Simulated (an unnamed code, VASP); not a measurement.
# Rh in VASP and in the unnamed code

```
Rh
1.0
     2.73098    0.00000    0.00000
    -1.36549    2.36510    0.00000
     0.00000    0.00000    4.42849
Rh
2
Direct
  0.33333 0.66667 0.25000
  0.66667 0.33333 0.75000
```

Alike in both runs: functional HSE06; k mesh 6 × 6 × 4; occupations fermi-dirac, width 0.05 eV; no spin polarisation.

|  | VASP | unnamed code |
| --- | --- | --- |
| version | VASP 6.6.1 | unnamed code |
| potentials or method | VASP PAW PBE potentials, release 64 (Rh_pv) | unnamed-code PAW |
| plane-wave cutoff (eV) | 520 | 420 |
| valence electrons in the cell | 30 | 34 |
| task | single point | projected density of states |

The unnamed code gave:

* gap on the k mesh at the Fermi level (eV): none
* pressure (GPa): -14.5
* traceless stress, the component that is largest in VASP (GPa): -4.89

What did VASP give for the same quantities?

gap on the k mesh at the Fermi level (eV): none; pressure (GPa): -13.9; traceless stress, the component that is largest in VASP (GPa): -4.82.

A gap of «none» marks a metal or a gap that the smearing closes. The functional is the same, so the differences come from potentials, cutoffs and numerics. VASP's potentials hold 30 valence electrons a cell and the unnamed code's 34, so a difference there can come from the potentials and not from the codes.

The k mesh is coarse, so the values compare programs but aren't converged.

Cost of the runs:

|  | VASP | unnamed code |
| --- | --- | --- |
| wall time | not given | 10 s |
| run on | 1 core | 2 threads |
| processor | virtual AMD Turin | Arm Neoverse V2 |
| launch command | `mpirun -np 1 vasp_std > vasp.out` | `dft run input.yaml --threads 2 --pin off --max-ram 5632MiB --backend cpu --events-out ev --progress --plain --runs-dir out` |

Each time is that of a single run on a host shared with other jobs, which can slow it. A time includes anything else that the run computed. The unnamed code was a development build. These times show the scale of the cost.
